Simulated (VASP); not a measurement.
# Fe2O3 (R-3c) in VASP: further runs, part 2 of 2

VASP 6.6.1. The steps go on from the part before.

## 5. Single point, BLYP, collinear spin, ferromagnetic start

This run uses another cell than the first one, of 9.08 Å³/atom.

File INCAR:

```
AGGAC = 1.0 ; AGGAX = 1.0
ALDAC = 0.0 ; ALDAX = 1.0
ALGO = Normal ; EDIFF = 1E-6
ENCUT = 600 ; GGA = B5
GGA_COMPAT = False ; ISIF = 2
ISMEAR = -1 ; ISPIN = 2
LASPH = True ; LCHARG = False
LMAXMIX = 4 ; LORBIT = 11
LREAL = False ; LWAVE = False
MAGMOM = 3 3 3 3 0 0 0 0 0 0 ; NBANDS = 49
NELM = 200 ; PREC = Accurate
SIGMA = 0.05
```

File KPOINTS:

```
k-points
0
Gamma
  7 7 7
```

File POSCAR:

```
Fe2O3
1.0
    2.4201903029      1.3972975229      4.4726389211
   -2.4201903029      1.3972975229      4.4726389211
    0.0000000000     -2.7945950457      4.4726389211
Fe O
4 6
Direct
    0.3461247991      0.3461247991      0.3461247991
    0.1538752009      0.1538752009      0.1538752009
    0.6538752009      0.6538752009      0.6538752009
    0.8461247991      0.8461247991      0.8461247991
    0.5621975367      0.2500000000      0.9378024633
    0.2500000000      0.9378024633      0.5621975367
    0.9378024633      0.5621975367      0.2500000000
    0.4378024633      0.7500000000      0.0621975367
    0.7500000000      0.0621975367      0.4378024633
    0.0621975367      0.4378024633      0.7500000000
```

Started as:

```console
> cat potpaw_PBE.64/Fe/POTCAR potpaw_PBE.64/O/POTCAR > POTCAR
> mpirun -np 1 vasp_std > vasp.out
```

Wall time 22 min (1 thread of Oxide Virtual Turin-like, shared host); peak memory 0.5 GiB.

The run converged. Its results:

```yaml
Free_energy: -70.4039 eV
Pressure: 1.3 GPa
Largest_force: 0.034 eV/Å
Band_gap_on_the_k_mesh: zero (filled and empty bands overlap)
Net_moment: 4.00 μB per cell
Site_moments: Fe +0.94; O +0.03 μB
Valence_electrons_inside_the_program's_atomic_spheres: Fe 7.25; O 5.00
```

Forces on the atoms (eV/Å):
```
Fe   0.000  0.000  0.034
Fe   0.000  0.000 -0.034
Fe   0.000  0.000 -0.034
Fe   0.000  0.000  0.034
O    0.005  0.008  0.000
O    0.005 -0.008  0.000
O   -0.009  0.000  0.000
O   -0.005 -0.008  0.000
O   -0.005  0.008  0.000
O    0.009  0.000  0.000
```

Levels at points of the mesh, in eV from the Fermi level:
Spin up:
```csv
k point,band 32,band 33,band 34,band 35,band 36,band 37,band 38,band 39,band 40,band 41
"(0.00, 0.00, 0.00)",-1.39,-1.02,-0.67,-0.52,-0.52,0.48,0.48,0.66,0.66,2.21
```
Spin down:
| k point | band 29 | band 30 | band 31 | band 32 | band 33 | band 34 | band 35 | band 36 |
| --- | --- | --- | --- | --- | --- | --- | --- | --- |
| (0.00, 0.00, 0.00) | -0.73 | -0.61 | -0.61 | -0.26 | 0.29 | 0.29 | 0.46 | 0.85 |

Caveat: the PAW data sets were made with another functional, which shifts forces and pressure a little; semilocal functionals often make such compounds metallic where correlation or magnetic order opens a gap, which also shifts bond lengths; the run started ferromagnetic, and an antiferromagnetic order may lie lower in energy. With open d or f shells a metallic result of BLYP can be an artefact of self-interaction; +U or a hybrid may open a gap.

## 6. Relaxation of cell and atoms, PBE+D4, collinear spin, ferromagnetic start

File INCAR:

```
SYSTEM = Fe2O3
PREC = Accurate ; ENCUT = 600
EDIFF = 1E-7 ; ISMEAR = -1
SIGMA = 0.05 ; LREAL = .FALSE.
LASPH = .TRUE. ; NELM = 200
ALGO = Normal ; ISIF = 3
LWAVE = .FALSE. ; LCHARG = .FALSE.
ISPIN = 2 ; MAGMOM = 3 3 3 3 0 0 0 0 0 0
LORBIT = 11 ; LMAXMIX = 4
GGA = PE ; IVDW = 13
IBRION = 2 ; NSW = 60
EDIFFG = -0.01 ; GGA_COMPAT = .FALSE.
NELMIN = 4 ; KPAR = 4
```

File KPOINTS:

```
regular mesh
0
G
  7 7 7
  0 0 0
```

File POSCAR:

```
Fe2O3
1.0
    2.5190000000      1.4543453281      4.5906666667
   -2.5190000000      1.4543453281      4.5906666667
    0.0000000000     -2.9086906562      4.5906666667
Fe O
4 6
Direct
    0.3553000000      0.3553000000      0.3553000000
    0.1447000000      0.1447000000      0.1447000000
    0.6447000000      0.6447000000      0.6447000000
    0.8553000000      0.8553000000      0.8553000000
    0.5559000000      0.2500000000      0.9441000000
    0.2500000000      0.9441000000      0.5559000000
    0.9441000000      0.5559000000      0.2500000000
    0.4441000000      0.7500000000      0.0559000000
    0.7500000000      0.0559000000      0.4441000000
    0.0559000000      0.4441000000      0.7500000000
```

Potentials or basis: VASP PAW PBE potentials, release 64 (Fe, O).

Started as:

```console
> cat potpaw_PBE.64/Fe/POTCAR potpaw_PBE.64/O/POTCAR > POTCAR
> mpirun -np 4 vasp_std > vasp.out
```

Wall time 80 min (4 MPI ranks of Oxide Virtual Turin-like, shared host); peak memory 0.64 GiB.

It converged, with:

- Free energy: -77.1059 eV
- Relaxed volume: 8.65 Å³/atom
- Relaxed cell: a = 5.199 Å, b = 5.199 Å, c = 5.199 Å, α = 54.42°, β = 54.42°, γ = 54.42°
- Space group after relaxing (to 0.1 Å): R-3c (No. 167)
- Energy gained by relaxing: 67.7 meV/atom
- Ionic steps: 13
- Pressure after relaxing: 0.1 GPa
- Largest force after relaxing: 0.004 eV/Å
- Band gap on the k mesh: zero (filled and empty bands overlap)
- Net moment: 4.00 μB per cell
- Site moments: Fe +0.94; O +0.03 μB
- Valence electrons inside the program's atomic spheres: Fe 7.41; O 5.02
- Dispersion energy per atom: -0.242 eV

Forces in eV/Å, atoms in the order of the input:
```
Fe   0.000  0.000  0.001
Fe   0.000  0.000 -0.001
Fe   0.000  0.000 -0.001
Fe   0.000  0.000  0.001
O    0.002  0.004  0.000
O    0.002 -0.004  0.000
O   -0.004  0.000  0.000
O   -0.002 -0.004  0.000
O   -0.002  0.004  0.000
O    0.004  0.000  0.000
```

The path:
```
step  energy change (eV)  largest force (eV/Å)  pressure (GPa)  volume (Å³)
   1              0.0000                0.8656           -9.11       100.91
   2             -0.1597                0.9807          -15.48        92.75
   3              3.0694                2.2811           88.97        70.95
   4             -0.5195                0.8847           -3.97        88.01
   5             -0.5699                0.7181            3.58        85.55
   6             -0.6507                0.2211            2.76        85.78
   7             -0.6522                0.2177            2.81        85.75
   8             -0.6512                0.0944           -4.52        87.95
   9             -0.6680                0.0580           -0.90        86.82
  10             -0.6744                0.0654           -0.14        86.52
  11             -0.6748                0.0889            0.15        86.42
  12             -0.6765                0.0145            0.09        86.45
  13             -0.6765                0.0044            0.07        86.46
```

Final structure:
```xyz
10
Lattice="2.3774 1.3726 4.4157 -2.3774 1.3726 4.4157 0.0000 -2.7452 4.4157" Properties=species:S:1:pos:R:3 pbc="T T T"
Fe    0.0000    0.0000    4.5806
Fe    0.0000    0.0000    2.0429
Fe    0.0000    0.0000    8.6664
Fe    0.0000    0.0000   11.2040
O     0.7456   -1.4538    7.7274
O    -1.6318    0.0812    7.7274
O     0.8862    1.3726    7.7274
O    -0.7456    1.4538    5.5196
O     1.6318   -0.0812    5.5196
O    -0.8862   -1.3726    5.5196
```

Levels at points of the mesh, in eV from the Fermi level:
Spin up:
```
           k point  band 33  band 34  band 35  band 36  band 37  band 38  band 39  band 40
(0.00, 0.00, 0.00)    -1.00    -0.60    -0.53    -0.53     0.46     0.46     0.63     0.63
```
Spin down:
```
           k point  band 29  band 30  band 31  band 32  band 33  band 34  band 35  band 36
(0.00, 0.00, 0.00)    -0.78    -0.68    -0.68    -0.32     0.32     0.32     0.47     0.90
```

Caveat: semilocal functionals often make such compounds metallic where correlation or magnetic order opens a gap, which also shifts bond lengths; the run started ferromagnetic, and an antiferromagnetic order may lie lower in energy.

## 7. Summary

| task | level | cell | gap on the mesh (eV) | pressure (GPa) | moment (μB) | relaxed volume (Å³/atom) | largest force (eV/Å) |
| --- | --- | --- | --- | --- | --- | --- | --- |
| relaxation of cell and atoms | BLYP+D4 | relaxed from a = 5.435 Å, angles 55.2°, 10 atoms, atomic positions A | none | 0.1 | 4.00 | 8.82 | 0.01 |
| relaxation of cell and atoms | revPBE+D3(BJ) | relaxed from a = 5.435 Å, angles 55.2°, 10 atoms, atomic positions A | none | 0.0 | 4.00 | 8.70 | 0.01 |
| single point | PBE | a = 5.222 Å, angles 54.4°, 10 atoms, atomic positions B | none | 1.3 | 4.00 | - | 0.04 |
| single point | BLYP | a = 5.274 Å, angles 54.6°, 10 atoms, atomic positions C | none | 1.3 | 4.00 | - | 0.03 |
| relaxation of cell and atoms | PBE+D4 | relaxed from a = 5.435 Å, angles 55.2°, 10 atoms, atomic positions A | none | 0.1 | 4.00 | 8.65 | - |

Alike in all rows: potentials or basis VASP PAW PBE potentials, release 64 (Fe, O); spin collinear, ferromagnetic start; k mesh 7 × 7 × 7; cutoff (eV) 600; smearing fermi-dirac 0.05 eV.

Caveats: semilocal functionals often make such compounds metallic where correlation or magnetic order opens a gap, which also shifts bond lengths; the run started ferromagnetic, and an antiferromagnetic order may lie lower in energy; the PAW data sets were made with another functional, which shifts forces and pressure a little (at least some runs).

Absolute energies hang on the potentials; compare differences alone.
